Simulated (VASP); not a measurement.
Wanted: the native input for a VASP 6.6.1 run.

```
Task                   : single point
Functional             : PBE
Dispersion             : D3(BJ)
Potentials or basis    : VASP PAW PBE potentials, release 64 (As, H)
Cutoff                 : 520 eV
k mesh                 : 4 × 4 × 1
Occupations            : gaussian, width 0.1 eV
Spin                   : no spin polarisation
Dipole correction      : yes
Further INCAR settings : ALGO = Normal; EDIFF = 1e-06; NBANDS = 12
```

The structure of AsH3 lies in POSCAR:

```
AsH3
1.0
    5.4313155572      0.0000000000      0.0000000000
   -2.7156577786      4.7036572485      0.0000000000
    0.0000000000      0.0000000000     23.7426505824
As H
1 3
Direct
    0.8161629224      0.6340739481      0.6039915929
    1.3301759101      0.6619026296      0.5633396814
    0.5201203872      0.0527889487      0.5903571160
    1.0651111483      1.1471038481      0.5930976497
```

These files were run (other wordings do the same):

INCAR

```
SYSTEM = AsH3
  ALGO = Normal
  DIPOL = 0.5 0.5 0.588
  EDIFF = 1E-6
  ENCUT = 520
  GGA = PE
  IDIPOL = 3
  ISIF = 2
  ISMEAR = 0
  IVDW = 12
  LASPH = .TRUE.
  LCHARG = .FALSE.
  LDIPOL = .TRUE.
  LREAL = .FALSE.
  LWAVE = .FALSE.
  NBANDS = 12
  NELM = 100
  PREC = Accurate
  SIGMA = 0.1
```

KPOINTS

```
k-points
0
G
  4 4 1
  0 0 0
```

Potentials or basis: VASP PAW PBE potentials, release 64 (As, H).

Run with:

```bash
$ cat potpaw_PBE.64/As/POTCAR potpaw_PBE.64/H/POTCAR > POTCAR
$ mpirun -np 1 vasp_std > vasp.out
```

It gave:

The largest force is 1.652 eV/Å, the gap between the frontier levels is zero (bands 4 and 5 overlap by 0.01 eV) and the dispersion energy per atom is -0.042 eV.

Wall time 3.7 min on 1 thread of Intel Xeon 8259CL, on a shared host, peak memory 0.59 GiB.
